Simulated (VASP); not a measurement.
# MgSe (Fm-3m) in VASP: further runs, part 2 of 2

VASP 6.6.1. Earlier steps stand in the parts before.

### Step 4. Single point, r2SCAN

The input, POSCAR:

```
MgSe
1.0
    0.0000000000      2.7337235204      2.7337235204
    2.7337235204      0.0000000000      2.7337235204
    2.7337235204      2.7337235204      0.0000000000
Mg Se
1 1
Direct
    0.0000000000      0.0000000000      0.0000000000
    0.5000000000      0.5000000000      0.5000000000
```

The input, INCAR.step1:

```
PREC = Accurate
ENCUT = 660
ISMEAR = -1
SIGMA = 0.01
LREAL = False
LASPH = True
NELM = 120
NBANDS = 11
GGA = PE
ALGO = Normal
EDIFF = 1E-5
LWAVE = True
LCHARG = False
GGA_COMPAT = False
```

The input, INCAR.step2:

```
PREC = Accurate
ENCUT = 660
EDIFF = 1E-6
ISMEAR = -1
SIGMA = 0.01
LREAL = False
LASPH = True
NELM = 120
ALGO = Normal
ISIF = 2
LWAVE = False
LCHARG = False
METAGGA = R2SCAN
LMIXTAU = True
NBANDS = 11
ISTART = 1
GGA_COMPAT = False
```

The input, KPOINTS:

```
Automatic mesh
0
Gamma
  10 10 10
```

Potentials or basis: VASP PAW PBE potentials, release 64 (Mg, Se).

Command:

```bash
cat potpaw_PBE.64/Mg/POTCAR potpaw_PBE.64/Se/POTCAR > POTCAR
cp INCAR.step1 INCAR
mpirun -np 1 vasp_std > vasp.out
cp INCAR.step2 INCAR
mpirun -np 1 vasp_std > vasp.out
```

OUTCAR:

```text
PREC = Accurate
   ENCUT = 660
   EDIFF = 1E-6
   ISMEAR = -1
   LREAL = False
   LASPH = True
   NELM = 120
   ISIF = 2
   METAGGA = R2SCAN
   ISTART = 1

 ion  position               nearest neighbor table
   1  0.000  0.000  0.000-   2 2.73   2 2.73   2 2.73   2 2.73   2 2.73   2 2.73
   2  0.500  0.500  0.500-   1 2.73   1 2.73   1 2.73   1 2.73   1 2.73   1 2.73

  LATTYP: Found a face centered cubic cell.
 ALAT       =     5.4674470408

  Lattice vectors:

 A1 = (   0.0000000000,   2.7337235204,   2.7337235204)
 A2 = (   2.7337235204,   0.0000000000,   2.7337235204)
 A3 = (   2.7337235204,   2.7337235204,   0.0000000000)

Analysis of symmetry for initial positions (statically):
=====================================================================
 Subroutine PRICEL returns:
 Original cell was already a primitive cell.

 Routine SETGRP: Setting up the symmetry group for a
 face centered cubic supercell.

 Subroutine GETGRP returns: Found 48 space group operations
 (whereof 48 operations were pure point group operations)
 out of a pool of 48 trial point group operations.

[... 171 lines left out ...]
      2       2.8929      2.00000
      3       2.8929      2.00000
      4       2.8929      2.00000
      5       6.3231      0.00000
      6      10.9216      0.00000
      7      10.9216      0.00000
      8      10.9216      0.00000
      9      13.4463      0.00000
     10      13.4463      0.00000
     11      14.8621      0.00000
[... 309 lines left out ...]
 k-point    24 :       0.4000    0.3000    0.0000
  band No.  band energies     occupation
      1      -9.3113      2.00000
      2      -0.8134      2.00000
      3       1.1628      2.00000
      4       1.4350      2.00000
      5       6.5207      0.00000
      6       8.2628      0.00000
      7      12.5752      0.00000
      8      13.4543      0.00000
      9      15.1104      0.00000
     10      16.5429      0.00000
     11      18.9265      0.00000

 [... further k-points ...]

------------------------ aborting loop because EDIFF is reached ----------------------------------------

  FORCE on cell =-STRESS in cart. coord.  units (eV):
  Direction    XX          YY          ZZ          XY          YZ          ZX
  --------------------------------------------------------------------------------------
  -------------------------------------------------------------------------------------
  Total       -0.0345472     -0.0345472     -0.0345472      0.0000000      0.0000000     -0.0000000
  in kB       -1.3546585     -1.3546585     -1.3546585      0.0000000      0.0000000     -0.0000000
  external PRESSURE =      -1.3546585 kB  Pullay stress =       0.0000000 kB

 VOLUME and BASIS-vectors are now :
 -----------------------------------------------------------------------------
  energy-cutoff  :      660.00
  volume of cell :       40.86
      direct lattice vectors                 reciprocal lattice vectors
     0.000000000  2.733723520  2.733723520    -0.182900720  0.182900720  0.182900720
     2.733723520  0.000000000  2.733723520     0.182900720 -0.182900720  0.182900720
     2.733723520  2.733723520  0.000000000     0.182900720  0.182900720 -0.182900720

 POSITION                                       TOTAL-FORCE (eV/Angst)
 -----------------------------------------------------------------------------------
      0.00000      0.00000      0.00000         0.000000      0.000000      0.000000
      2.73372      2.73372      2.73372        -0.000000     -0.000000     -0.000000
 -----------------------------------------------------------------------------------
    total drift:                               -0.000000     -0.000000      0.000000

  FREE ENERGIE OF THE ION-ELECTRON SYSTEM (eV)
  ---------------------------------------------------
  free  energy   TOTEN  =       -21.3818238908 eV

  energy  without entropy=      -21.3818238908  energy(sigma->0) =      -21.38182389
```

OSZICAR.step1:

```text
N       E                     dE             d eps       ncg     rms          rms(c)
DAV:   1     0.283301375254E+02    0.28330E+02   -0.38494E+03  1034   0.706E+02
DAV:   2    -0.593457990391E+01   -0.34265E+02   -0.32337E+02  1299   0.104E+02
DAV:   3    -0.778035616066E+01   -0.18458E+01   -0.18425E+01  1291   0.258E+01
DAV:   4    -0.779062965188E+01   -0.10273E-01   -0.10273E-01  1151   0.218E+00
DAV:   5    -0.779068973338E+01   -0.60082E-04   -0.60081E-04  1247   0.174E-01    0.297E+00
DAV:   6    -0.753081031615E+01    0.25988E+00   -0.45685E-01  1118   0.253E+00    0.188E+00
DAV:   7    -0.748823080720E+01    0.42580E-01   -0.20718E-01  1187   0.183E+00    0.942E-01
DAV:   8    -0.748779023313E+01    0.44057E-03   -0.10019E-02  1136   0.531E-01    0.255E-01
DAV:   9    -0.748768576931E+01    0.10446E-03   -0.30977E-04  1148   0.933E-02    0.119E-01
DAV:  10    -0.748769661631E+01   -0.10847E-04   -0.14205E-04  1169   0.512E-02    0.247E-02
DAV:  11    -0.748769326311E+01    0.33532E-05   -0.19873E-05   986   0.180E-02
   1 F= -.74876933E+01 E0= -.74876933E+01  d E =-.138852E-10
```

Run time: 71 s. Hardware: 1 thread of Intel Xeon 8259CL, shared host; peak memory 0.21 GiB.

What came out:

| Property | Result |
| --- | --- |
| Free energy | -21.3818 eV |
| Pressure | -0.1 GPa |
| Band gap on the k mesh | 2.45 eV (least direct gap 3.43 eV) |

Levels at points of the mesh, in eV from the valence-band top:
| k point | band 1 | band 2 | band 3 | band 4 | band 5 | band 6 | band 7 | band 8 |
| --- | --- | --- | --- | --- | --- | --- | --- | --- |
| (0.00, 0.00, 0.00) | -13.34 | 0.00 | 0.00 | 0.00 | 3.43 | 8.03 | 8.03 | 8.03 |
| (0.50, 0.00, 0.00) | -12.20 | -4.92 | -0.60 | -0.60 | 4.51 | 6.70 | 6.70 | 9.59 |
| (0.50, 0.50, 0.00) | -11.87 | -4.27 | -1.80 | -1.80 | 2.45 | 4.55 | 12.76 | 13.21 |

Caveat: the PAW data sets were made with another functional, which shifts forces and pressure a little. A k mesh can miss the band edges.

### Step 5. Single point, PBE, non-collinear spin, zero start, spin-orbit coupling

The input, INCAR:

```
PREC     = Accurate       # precision mode
ENCUT    = 600            # plane-wave cutoff, eV
EDIFF    = 1E-6           # SCF threshold, eV
ISMEAR   = -1             # smearing method
SIGMA    = 0.01           # smearing width, eV
LREAL    = False          # projectors in reciprocal space
LASPH    = True           # aspherical terms in the spheres
NELM     = 200            # most SCF steps
ALGO     = Normal         # electronic algorithm
ISIF     = 2              # what is computed and relaxed
LWAVE    = False          # write WAVECAR
LCHARG   = True           # write CHGCAR
LNONCOLLINEAR= True           # non-collinear magnetism
MAGMOM   = 0 0 0 0 0 0    # initial moments
LORBIT   = 11             # projections on sites
LSORBIT  = True           # spin-orbit coupling
GGA_COMPAT= False        
LORBMOM  = True         
GGA      = PE             # functional
LVHAR    = True         
NBANDS   = 20             # bands
```

KPOINTS is that of step 4.

POSCAR is that of step 4.

Potentials or basis: VASP PAW PBE potentials, release 64 (Mg, Se).

Command:

```bash
cat potpaw_PBE.64/Mg/POTCAR potpaw_PBE.64/Se/POTCAR > POTCAR
mpirun -np 1 vasp_ncl > vasp.out
```

OUTCAR:

```text
PREC = Accurate
   ENCUT = 600
   EDIFF = 1E-6
   ISMEAR = -1
   LREAL = False
   LASPH = True
   NELM = 200
   ISIF = 2
   LNONCOLLINEAR = True
   LORBIT = 11
   LSORBIT = True
   GGA = PE

 ion  position               nearest neighbor table
   1  0.000  0.000  0.000-   2 2.73   2 2.73   2 2.73   2 2.73   2 2.73   2 2.73
   2  0.500  0.500  0.500-   1 2.73   1 2.73   1 2.73   1 2.73   1 2.73   1 2.73

  LATTYP: Found a face centered cubic cell.
 ALAT       =     5.4674470408

  Lattice vectors:

 A1 = (   0.0000000000,   2.7337235204,   2.7337235204)
 A2 = (   2.7337235204,   0.0000000000,   2.7337235204)
 A3 = (   2.7337235204,   2.7337235204,   0.0000000000)

[... 842 lines left out ...]
    -0.0000027    -0.0000007     0.0000000    -0.0000007     0.0000000
 l=   3
     0.0000000     0.0000000     0.0000000     0.0000000     0.0000000     0.0000000     0.0000000
     0.0000000     0.0000000     0.0000000     0.0000000     0.0000000     0.0000000     0.0000000
     0.0000000     0.0000000     0.0000000     0.0000000     0.0000000     0.0000000     0.0000000
     0.0000000     0.0000000     0.0000000     0.0000000     0.0000000     0.0000000     0.0000000
     0.0000000     0.0000000     0.0000000     0.0000000     0.0000000     0.0000000     0.0000000
     0.0000000     0.0000000     0.0000000     0.0000000     0.0000000     0.0000000     0.0000000
     0.0000000     0.0000000     0.0000000     0.0000000     0.0000000     0.0000000     0.0000000

 total charge

# of ion       s       p       d       tot
------------------------------------------
    1        0.141   0.120   0.033   0.295
    2        1.435   2.501   0.012   3.948
--------------------------------------------------
tot          1.576   2.621   0.045   4.242

 magnetization (x)

# of ion       s       p       d       tot
------------------------------------------
    1        0.000   0.000   0.000   0.000
    2       -0.000  -0.000  -0.000  -0.000
--------------------------------------------------
tot         -0.000   0.000  -0.000   0.000

 magnetization (y)

# of ion       s       p       d       tot
------------------------------------------
    1        0.000  -0.000  -0.000  -0.000
    2        0.000   0.000  -0.000  -0.000
--------------------------------------------------
tot          0.000  -0.000  -0.000  -0.000

 magnetization (z)

# of ion       s       p       d       tot
------------------------------------------
    1        0.000  -0.000   0.000  -0.000
    2        0.000   0.000  -0.000  -0.000
--------------------------------------------------
tot          0.000  -0.000  -0.000  -0.000
```

Wall time 97 s (1 thread of Intel Xeon 8259CL, shared host); peak memory 0.34 GiB.

Results:

| Quantity | Value |
| --- | --- |
| Free energy | -7.5052 eV |
| Pressure | 1.3 GPa |
| Net moment | 0.00 μB per cell |
| Valence electrons inside the program's atomic spheres | Mg 0.29; Se 3.95 |

Moments on the atoms (μB; x, y, z):
```
Mg  0.00 0.00 0.00
Se  0.00 0.00 0.00
```

### Step 6. Summary

| level | spin | cutoff (eV) | gap on the mesh (eV) | pressure (GPa) |
| --- | --- | --- | --- | --- |
| PBEsol | off | 600 | 1.75 | -0.7 |
| PBE | off | 600 | 1.79 | 1.3 |
| r2SCAN | off | 660 | 2.45 | -0.1 |
| PBE | non-collinear, zero start, SOC | 600 | - | 1.3 |

Alike in all rows: task single point; potentials or basis VASP PAW PBE potentials, release 64 (Mg, Se); cell as given; k mesh 10 × 10 × 10; smearing fermi-dirac 0.01 eV.

On the cell as given the gap runs from 1.75 eV (PBEsol) to 2.45 eV (r2SCAN). The pressure there spans -0.7 GPa (PBEsol) to 1.3 GPa (PBE); a positive pressure means that this level wants a larger cell, a negative one a smaller.

Caveats: the PAW data sets were made with another functional, which shifts forces and pressure a little (at least some runs).

Total energies depend on the potentials used, so only differences within one code and one set of settings carry meaning.
